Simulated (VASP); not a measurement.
# Al16N15 (a cell with a defect) in VASP: further runs

Al16N15 (a cell with a defect) is run at these levels: PBE; tasks: single point.

Everything below comes from runs of VASP 6.6.1. Logs are shortened: lines on timing, memory, paths and dates and some standing lists are left out, and cuts for length are marked.

## (1) The cell of the first run

The cell holds a defect, 31 atoms: a = 6.260 Å, b = 6.260 Å, c = 10.036 Å, α = 90.00°, β = 90.00°, γ = 120.00°.

## (2) Single point, PBE

INCAR

```
PREC = Accurate
ENCUT = 520
EDIFF = 1E-6
ISMEAR = -1
SIGMA = 0.01
LREAL = Auto
LASPH = True
NELM = 120
ALGO = Normal
ISIF = 2
LWAVE = False
LCHARG = False
GGA = PE
NELECT = 120.0
NBANDS = 82
GGA_COMPAT = False
```

KPOINTS

```
Automatic mesh
0
Gamma
  1 1 1
```

POSCAR

```
Al16N15
1.0
    6.2604124000      0.0000000600      0.0000000000
   -3.1302062500      5.4216761500      0.0000000000
    0.0000000000      0.0000000000     10.0361163400
Al N
16 15
Direct
    0.3335159448      0.1645221801      0.2458861492
    0.1657782350      0.3323669545      0.5004362076
    0.3303304383      0.1678233733      0.7483758404
    0.1657239184      0.3323477722      0.9948822494
    0.3335480237      0.6679493352      0.2459196283
    0.1725578081      0.8357526094      0.5046681234
    0.3303257575      0.6614795648      0.7483495354
    0.1755241450      0.8372274300      0.9944208160
    0.8301619914      0.1645426480      0.2459372646
    0.6623419769      0.3255491312      0.5046737033
    0.8366592428      0.1678189410      0.7483363829
    0.6608656753      0.3225821521      0.9944503095
    0.8324246967      0.6656893275      0.1942020134
    0.6623423233      0.8357992685      0.5047023997
    0.8324436018      0.6657092475      0.7529301917
    0.6608601677      0.8372349869      0.9944357620
    0.3315949663      0.1664807995      0.4477580618
    0.1657473088      0.3323523833      0.1993961541
    0.3315538695      0.1665743130      0.9412270324
    0.1657755738      0.3323641878      0.6928411115
    0.3316326473      0.6640767321      0.4477819754
    0.1711777443      0.8350389925      0.1889971116
    0.3315451389      0.6639304674      0.9411808991
    0.1638484332      0.8314144677      0.6990234830
    0.8340753201      0.1665243229      0.4477976189
    0.6630286463      0.3269055383      0.1890157443
    0.8341641265      0.1665588141      0.9411684440
    0.6667409025      0.3343220639      0.6990001672
    0.6630375910      0.8350723715      0.1890047839
    0.8324356822      0.6656911719      0.9604674431
    0.6667572196      0.8313963865      0.6990095334
```

Potentials or basis: VASP PAW PBE potentials, release 64 (Al, N).

The run is started by

```bash
> cat potpaw_PBE.64/Al/POTCAR potpaw_PBE.64/N/POTCAR > POTCAR
> mpirun -np 1 vasp_gam > vasp.out
```

OUTCAR:

```text
PREC = Accurate
   ENCUT = 520
   EDIFF = 1E-6
   ISMEAR = -1
   LREAL = Auto
   LASPH = True
   NELM = 120
   ISIF = 2
   GGA = PE
   NELECT = 120.0

 ion  position               nearest neighbor table
   1  0.334  0.165  0.246-  22 1.88  26 1.88  18 1.88  17 2.03  12 3.09   8 3.09   4 3.11   5 3.11
                             9 3.11   2 3.14   6 3.15  10 3.15   9 3.15   5 3.15  13 3.17  13 3.17
   2  0.166  0.332  0.500-  25 1.87  21 1.87  17 1.87  20 1.93  11 3.06   7 3.06   3 3.06  10 3.13
                             6 3.13  14 3.13  14 3.13   6 3.13  10 3.13   9 3.14   5 3.14   1 3.14
   3  0.330  0.168  0.748-  20 1.87  24 1.89  28 1.89  19 1.94  10 3.04   6 3.04   4 3.05   8 3.05
                            12 3.05   2 3.06   7 3.09  11 3.09  15 3.13  15 3.13  11 3.17   7 3.17
   4  0.166  0.332  0.995-  27 1.88  19 1.88  23 1.88  18 2.05   3 3.05  11 3.05   7 3.05   1 3.11
                             5 3.11   9 3.11  12 3.13   8 3.13  16 3.13  16 3.13   8 3.13  12 3.13
   5  0.334  0.668  0.246-  22 1.88  29 1.88  18 1.88  21 2.03  16 3.09   8 3.09   4 3.11   1 3.11
                             9 3.11   2 3.14   6 3.15  14 3.15   9 3.15   1 3.15  13 3.17  13 3.17
   6  0.173  0.836  0.505-  17 1.88  21 1.88  24 1.95   7 3.04   3 3.04  14 3.07  10 3.07  15 3.10
                             2 3.13   2 3.13   5 3.15   1 3.15  10 3.19  14 3.19
   7  0.330  0.661  0.748-  20 1.87  24 1.89  31 1.89  23 1.94  14 3.04   6 3.04   4 3.05   8 3.05
                            16 3.05   2 3.06   3 3.09  11 3.09  15 3.13  15 3.13  11 3.17   3 3.17
   8  0.176  0.837  0.994-  23 1.86  19 1.86  30 1.89  22 1.95  13 2.74  16 3.04  12 3.04   3 3.05
                             7 3.05  15 3.06   1 3.09   5 3.09   4 3.13   4 3.13  12 3.22  16 3.22
   9  0.830  0.165  0.246-  29 1.88  26 1.88  18 1.88  25 2.03  12 3.09  16 3.09   4 3.11   5 3.11
                             1 3.11   2 3.14  14 3.15  10 3.15   1 3.15   5 3.15  13 3.17  13 3.17
  10  0.662  0.326  0.505-  25 1.88  17 1.88  28 1.95  11 3.04   3 3.04  14 3.07   6 3.07  15 3.10
                             2 3.13   2 3.13   9 3.15   1 3.15   6 3.19  14 3.19
  11  0.837  0.168  0.748-  20 1.87  31 1.89  28 1.89  27 1.94  14 3.04  10 3.04   4 3.05  16 3.05
                            12 3.05   2 3.06   7 3.09   3 3.09  15 3.13  15 3.13   3 3.17   7 3.17
  12  0.661  0.323  0.994-  19 1.86  27 1.86  30 1.89  26 1.95  13 2.73  16 3.04   8 3.04   3 3.05
                            11 3.05  15 3.06   1 3.09   9 3.09   4 3.13   4 3.13   8 3.22  16 3.22
  13  0.832  0.666  0.194-  22 1.84  29 1.84  26 1.84  30 2.35  12 2.73  16 2.73   8 2.74   1 3.17
                             9 3.17   5 3.17   5 3.17   9 3.17   1 3.17
  14  0.662  0.836  0.505-  21 1.88  25 1.88  31 1.95  11 3.04   7 3.04  10 3.07   6 3.07  15 3.10
                             2 3.13   2 3.13   9 3.15   5 3.15   6 3.19  10 3.19
  15  0.832  0.666  0.753-  31 1.88  28 1.88  24 1.88  30 2.08   8 3.06  16 3.06  12 3.06  14 3.10
                             6 3.10  10 3.10   7 3.13  11 3.13   3 3.13   3 3.13  11 3.13   7 3.13
  16  0.661  0.837  0.994-  23 1.86  27 1.86  30 1.89  29 1.95  13 2.73   8 3.04  12 3.04   7 3.05
                            11 3.05  15 3.06   5 3.09   9 3.09   4 3.13   4 3.13  12 3.22   8 3.22
  17  0.332  0.166  0.448-   2 1.87   6 1.88  10 1.88   1 2.03
  18  0.166  0.332  0.199-   1 1.88   9 1.88   5 1.88   4 2.05
  19  0.332  0.167  0.941-  12 1.86   8 1.86   4 1.88   3 1.94
  20  0.166  0.332  0.693-  11 1.87   3 1.87   7 1.87   2 1.93
  21  0.332  0.664  0.448-   2 1.87  14 1.88   6 1.88   5 2.03
  22  0.171  0.835  0.189-  13 1.84   5 1.88   1 1.88   8 1.95
  23  0.332  0.664  0.941-   8 1.86  16 1.86   4 1.88   7 1.94
  24  0.164  0.831  0.699-  15 1.88   7 1.89   3 1.89   6 1.95
  25  0.834  0.167  0.448-   2 1.87  14 1.88  10 1.88   9 2.03
  26  0.663  0.327  0.189-  13 1.84   1 1.88   9 1.88  12 1.95
  27  0.834  0.167  0.941-  16 1.86  12 1.86   4 1.88  11 1.94
  28  0.667  0.334  0.699-  15 1.88  11 1.89   3 1.89  10 1.95
[... 45 lines left out ...]
   TEBEG  =    0.0;   TEEND  =   0.0 temperature during run
   PSTRESS=    0.0 pullay stress
   NELECT =     120.0000    total number of electrons
   NUPDOWN=      -1.0000    fix difference up-down
   EMIN   =  10.00;   EMAX   =-10.00  energy-range for DOS
   EFERMI =   0.00;   METHOD = LEGACY
   ISMEAR =    -1;   SIGMA  =   0.01  broadening in eV -4-tet -1-fermi 0-gaus
   EFERMI_NEDOS =   21; number of points for ismear=-14 and -15
   IALGO  =     38    algorithm
   IMIX   =      4    mixing-type and parameters
     AMIX     =   0.40;   BMIX     =  1.00
     AMIX_MAG =   1.60;   BMIX_MAG =  1.00
  volume/ion in A,a.u.               =      10.99        74.15
  Fermi-wavevector in a.u.,A,eV,Ry     =   1.156204  2.184909 18.188376  1.336808
  Thomas-Fermi vector in A             =   2.292826
   LORBIT       =      0    0 simple, 1 ext, 2 COOP (PROOUT), +10 PAW based schemes
   GGA     = PE    functional components
   LHFCALC =     F    Hartree Fock is set to
   AEXX    =    0.0000 exact exchange contribution
   IVDW    =     0    specifies the selected vdW correction
   LEPSILON=     F    determine dielectric tensor
   LRPA    =     F    only Hartree local field effects (RPA)
 non-spin polarized calculation
  energy-cutoff  :      520.00
  volume of cell :      340.65
 maximum number of plane-waves:      4582
 NGX is ok and might be reduce to    48

 number of electron     119.9999994 magnetization

 Free energy of the ion-electron system (eV)
  ---------------------------------------------------
  ext. energy  EPLUGINS =         0.00000000
  ---------------------------------------------------
  free energy    TOTEN  =      -237.80784753 eV

  energy without entropy =     -237.80781817  energy(sigma->0) =     -237.80783285

 E-fermi :   5.7406     XC(G=0): -10.5394

 val. band max:        5.6447193556   @ k =   0.0000   0.0000   0.0000
 cond. band min:       5.8363850772   @ k =   0.0000   0.0000   0.0000
 fundamental gap:      0.1916657216
 Fermi energy:         5.7405993169

 k-point     1 :       0.0000    0.0000    0.0000
  band No.  band energies     occupation
      1      -9.1440      2.00000
      2      -8.3772      2.00000
      3      -8.2255      2.00000
      4      -7.3848      2.00000
      5      -7.3846      2.00000
      6      -7.2314      2.00000
[... 64 lines left out ...]
     71      11.7230      0.00000
     72      11.8468      0.00000
 [bands above 72 left out]

------------------------ aborting loop because EDIFF is reached ----------------------------------------

  FORCE on cell =-STRESS in cart. coord.  units (eV):
  Direction    XX          YY          ZZ          XY          YZ          ZX
  --------------------------------------------------------------------------------------
  -------------------------------------------------------------------------------------
  Total      -12.7601786    -12.7599318    -50.0307109      0.0070084      0.0062395      0.0039784
  in kB      -60.0157354    -60.0145745   -235.3125290      0.0329632      0.0293465      0.0187119
  external PRESSURE =    -118.4476130 kB  Pullay stress =       0.0000000 kB

 VOLUME and BASIS-vectors are now :
 -----------------------------------------------------------------------------
  energy-cutoff  :      520.00
  volume of cell :      340.65
      direct lattice vectors                 reciprocal lattice vectors
     6.260412400  0.000000060  0.000000000     0.159733885  0.092222403  0.000000000
    -3.130206250  5.421676150  0.000000000    -0.000000002  0.184444804  0.000000000
     0.000000000  0.000000000 10.036116340     0.000000000  0.000000000  0.099640136

 POSITION                                       TOTAL-FORCE (eV/Angst)
 -----------------------------------------------------------------------------------
      1.57296      0.89199      2.46774         0.001760      0.001212     -0.012599
     -0.00254      1.80199      5.02244        -0.000305     -0.001471     -0.007635
      1.54268      0.90988      7.51079        -0.000897      0.001939     -0.003174
     -0.00282      1.80188      9.98475         0.002250      0.001428     -0.004961
     -0.00267      3.62141      2.46808         0.001367     -0.001493     -0.016829
     -1.53579      4.53118      5.06491        -0.001863     -0.000733      0.005440
[... 23 lines left out ...]
      3.12764      3.60916      9.63936        -0.001553     -0.000327     -0.005382
      1.57173      4.50756      7.01534        -0.013425      0.007404      0.014381
 -----------------------------------------------------------------------------------
    total drift:                               -0.005324     -0.013083     -0.003415

  FREE ENERGIE OF THE ION-ELECTRON SYSTEM (eV)
  ---------------------------------------------------
  free  energy   TOTEN  =      -237.8078475344 eV

  energy  without entropy=     -237.8078181743  energy(sigma->0) =     -237.80783285
```

Run time: 99 s. Hardware: 1 thread of Intel Xeon (Emerald Rapids), shared host; peak memory 0.39 GiB.

What came out:

* Free energy: -237.8078 eV
* Largest force: 0.021 eV/Å

Forces on the atoms (eV/Å):
```
Al   0.002  0.001 -0.013
Al   0.000 -0.001 -0.008
Al  -0.001  0.002 -0.003
Al   0.002  0.001 -0.005
Al   0.001 -0.001 -0.017
Al  -0.002 -0.001  0.005
Al   0.002 -0.003 -0.002
Al   0.002  0.001  0.000
Al  -0.003  0.000 -0.015
Al   0.000  0.002  0.003
Al   0.001  0.001 -0.001
Al   0.002 -0.002 -0.003
Al  -0.002 -0.002 -0.003
Al   0.003 -0.002  0.003
Al   0.001 -0.003 -0.015
Al   0.000  0.001 -0.002
N   -0.008  0.006  0.003
N    0.000  0.000  0.010
N   -0.004  0.001 -0.001
N    0.000  0.001  0.001
N   -0.001 -0.010  0.002
N    0.005  0.005  0.006
N    0.000 -0.002  0.002
N    0.011  0.006  0.014
N    0.007  0.005  0.000
N    0.001 -0.005  0.006
N    0.002  0.002  0.004
N    0.000 -0.013  0.015
N   -0.004  0.003  0.006
N   -0.002  0.000 -0.005
N   -0.013  0.007  0.014
```

Caveat: the k points lie up to 1.16 Å⁻¹ apart, too coarse for converged energies, forces and pressures; the cell carries a net charge on a neutralising background, which shifts energy and pressure; the cell is charged against a uniform background, so pressure and absolute levels hang on convention.

## (3) Single point, PBE

INCAR

```
SYSTEM = Al16N15
  ALGO = Normal
  EDIFF = 1E-6
  ENCUT = 520
  GGA = PE
  GGA_COMPAT = .False.
  ISIF = 2
  ISMEAR = -1
  LASPH = .True.
  LCHARG = .True.
  LELF = .True.
  LREAL = Auto
  LVHAR = .True.
  LWAVE = .False.
  NBANDS = 82
  NELECT = 120.0
  NELM = 120
  PREC = Accurate
  SIGMA = 0.01
```

KPOINTS

```
k-points
0
Gamma
  1 1 1
  0 0 0
```

POSCAR

```
Al16N15
1.0
    6.2604124000      0.0000000600      0.0000000000
   -3.1302062500      5.4216761500      0.0000000000
    0.0000000000      0.0000000000     10.0361163400
Al N
16 15
Direct
    0.3369156720      0.1735829436      0.2545756012
    0.1623076606      0.3309799027      0.4981210038
    0.3384152331      0.1765163233      0.7440991018
    0.1691188169      0.3343773298      0.9956241110
    0.3368888063      0.6630406462      0.2545540091
    0.1668243982      0.8332363160      0.5025010620
    0.3383862183      0.6615417924      0.7440991460
    0.1668054318      0.8332282935      0.9430227636
    0.8333905147      0.1665211146      0.2501519292
    0.6690034297      0.3309955013      0.4981161623
    0.8334421791      0.1665329599      0.7446499927
    0.6655653513      0.3343724192      0.9956441745
    0.8263966229      0.6630302878      0.2545922398
    0.6689983268      0.8376417757      0.4981222190
    0.8235021145      0.6615715949      0.7440870263
    0.6655497453      0.8308068826      0.9956298523
    0.3325110652      0.1646842861      0.4489057104
    0.1651104592      0.3323913981      0.1976993747
    0.3362283004      0.1721313862      0.9386225499
    0.1648995819      0.3322729583      0.6908659866
    0.3325061639      0.6674854401      0.4488956534
   -0.1646301541      0.6675071096      0.4489216919
    0.3362097704      0.6637321585      0.9386173745
    0.1667827159      0.8332312419      0.7105670122
    0.8334147132      0.1665215922      0.4425119302
    0.6675480762      0.3323927849      0.1977303897
    0.8334055304      0.1665127000      0.9493815259
    0.6677082111      0.3322787616      0.6908733466
    0.6675437589      0.8348077325      0.1977154422
    0.8279064997      0.6637661828      0.9386387711
    0.6676830613      0.8350496941      0.6908784353
```

Potentials or basis: VASP PAW PBE potentials, release 64 (Al, N).

The run is started by

```bash
> cat potpaw_PBE.64/Al/POTCAR potpaw_PBE.64/N/POTCAR > POTCAR
> mpirun -np 1 vasp_gam > vasp.out
```

It took 1.9 min on 1 thread of Intel Xeon (Emerald Rapids), shared host; peak memory 0.39 GiB.

Results (log left out):

| Item | Value |
| --- | --- |
| Free energy | -237.8078 eV |
| Largest force | 0.015 eV/Å |

Forces in eV/Å, atoms in the order of the input:
```
Al   0.000  0.002  0.003
Al   0.010  0.007 -0.003
Al   0.002 -0.003  0.001
Al  -0.004 -0.002 -0.001
Al   0.004 -0.002  0.002
Al  -0.002 -0.001  0.009
Al   0.000  0.003  0.000
Al  -0.004 -0.001  0.004
Al   0.002  0.000 -0.001
Al  -0.010  0.006 -0.001
Al  -0.003  0.000  0.005
Al   0.005  0.001 -0.003
Al  -0.002  0.000  0.000
Al  -0.002 -0.011 -0.002
Al   0.001  0.001  0.004
Al   0.005  0.004 -0.002
N    0.000  0.003  0.008
N   -0.002  0.000 -0.014
N    0.000 -0.005  0.006
N    0.004  0.002  0.002
N    0.003 -0.003  0.008
N   -0.004 -0.003  0.007
N   -0.004  0.002  0.006
N    0.001 -0.001 -0.013
N    0.001  0.001  0.000
N    0.001  0.000 -0.015
N    0.000  0.000  0.000
N   -0.004  0.002  0.001
N    0.000  0.001 -0.015
N    0.001  0.000  0.005
N    0.001 -0.004  0.001
```

Levels at points of the mesh, in eV from the Fermi level:
```csv
k point,band 57,band 58,band 59,band 60,band 61,band 62,band 63,band 64
"(0.00, 0.00, 0.00)",-0.43,-0.15,-0.15,-0.10,0.10,4.31,4.53,5.13
```

Caveat: the k points lie up to 1.16 Å⁻¹ apart, too coarse for converged energies, forces and pressures; the cell carries a net charge on a neutralising background, which shifts energy and pressure; the cell is charged against a uniform background, so pressure and absolute levels hang on convention.

## (4) Single point, PBE, collinear spin

INCAR

```
SYSTEM = Al16N15
  PREC = Accurate
  ENCUT = 520
  EDIFF = 1E-6
  ISMEAR = -1
  SIGMA = 0.01
  LREAL = Auto
  LASPH = .True.
  NELM = 200
  ALGO = Normal
  ISIF = 2
  LWAVE = .False.
  LCHARG = .False.
  ISPIN = 2
  MAGMOM = 0 0 0 0 0 0 0 0.01 0 0.01 0 0 0 0.03 0 0 0 0.01 0.01 0 0.03 0.2 0.01 0.01 0.01 0 0.01 0.03 0 0.01 0.04
  LORBIT = 11
  NUPDOWN = 1.0
  GGA = PE
  NBANDS = 86
  GGA_COMPAT = .False.
```

KPOINTS

```
Automatic mesh
0
Gamma
  1 1 1
  0 0 0
```

POSCAR

```
Al16N15
1.0
    6.2604124000      0.0000000600      0.0000000000
   -3.1302062500      5.4216761500      0.0000000000
    0.0000000000      0.0000000000     10.0361163400
Al N
16 15
Direct
    0.3339145786      0.1664634617      0.2458443004
    0.1667960803      0.3336525347      0.4992204983
    0.3336472643      0.1668795691      0.7512049228
    0.1668034617      0.3336768815      0.9994439742
    0.3339307598      0.6679698086      0.2458600435
    0.1638577567      0.8322046292      0.5045984750
    0.3336677876      0.6673192717      0.7512002397
    0.1686649014      0.8346027805      0.9952325842
    0.8324831271      0.1665176829      0.2458504781
    0.6682725263      0.3366054905      0.5045159730
    0.8331350948      0.1668207257      0.7511855926
    0.6658559472      0.3317844722      0.9952560992
    0.8334121330      0.6669632877      0.2356838960
    0.6681938339      0.8322889149      0.5044906644
    0.8335009050      0.6670044189      0.7440545473
    0.6658732880      0.8345981639      0.9952958556
    0.3326027560      0.1678034532      0.4414012203
    0.1667808302      0.3336645237      0.1935829492
    0.3320104036      0.1684905101      0.9423632289
    0.1667991387      0.3336659992      0.6910248711
    0.3325690190      0.6653204434      0.4414032131
    0.1699690830      0.8352435418      0.1875600019
    0.3320369174      0.6640824499      0.9423724955
    0.1712191642      0.8358850408      0.6958292195
    0.8351445076      0.1678764878      0.4413824880
    0.6651580562      0.3304024273      0.1875789335
    0.8363939299      0.1684473444      0.9423639264
    0.6646328443      0.3293376275      0.6957606671
    0.6651661858      0.8352866964      0.1876258641
    0.8334569662      0.6669887411      0.9405476860
    0.6646554496      0.8358031418      0.6957180211
```

The run is started by

```bash
> cat potpaw_PBE.64/Al/POTCAR potpaw_PBE.64/N/POTCAR > POTCAR
> mpirun -np 1 vasp_gam > vasp.out
```

It took 3.2 min on 1 thread of Intel Xeon 8481C, shared host; peak memory 0.55 GiB.

It converged, with:

* Free energy: -216.7580 eV
* Pressure: 0.7 GPa
* Largest force: 0.015 eV/Å
* Net moment: 1.00 μB per cell
* Site moments: Al -0.00, +0.00, +0.01, +0.09 (each value once); N -0.00, +0.01, +0.02, +0.00 (each value once) μB
* Valence electrons inside the program's atomic spheres: Al 0.77, 0.78, 0.79, 0.76 (each value once); N 3.83, 3.88, 3.89, 3.87, 3.86 (each value once)

Forces in eV/Å, atoms in the order of the input:
```
Al   0.000  0.000 -0.002
Al  -0.001  0.002 -0.002
Al  -0.001  0.001 -0.003
Al   0.000  0.002  0.001
Al  -0.003 -0.001 -0.002
Al   0.013  0.007 -0.002
Al   0.001 -0.002 -0.003
Al  -0.002 -0.002  0.002
Al  -0.001  0.000 -0.002
Al  -0.002 -0.015  0.003
Al   0.002  0.000 -0.003
Al   0.001  0.005  0.000
Al   0.002  0.000 -0.009
Al  -0.010  0.005  0.003
Al   0.000  0.000  0.011
Al   0.003 -0.001 -0.002
N   -0.007  0.005 -0.008
N    0.002  0.001 -0.002
N    0.001 -0.002  0.002
N   -0.001  0.000  0.003
N    0.001 -0.008 -0.008
N    0.003  0.001  0.007
N   -0.001  0.001  0.001
N   -0.002 -0.003  0.004
N    0.007  0.004 -0.008
N   -0.001 -0.002  0.005
N   -0.002 -0.001  0.001
N    0.002  0.001  0.004
N   -0.001  0.000  0.003
N    0.000  0.000  0.000
N   -0.001  0.002  0.006
```

Stress tensor (GPa, compression positive):
```
 3.63  0.00  0.00
 0.00  3.63  0.00
 0.00  0.00 -5.07
```

Caveat: the k points lie up to 1.16 Å⁻¹ apart, too coarse for converged energies, forces and pressures; the total moment is fixed, so each spin has its own Fermi level and the state may be an excited one.
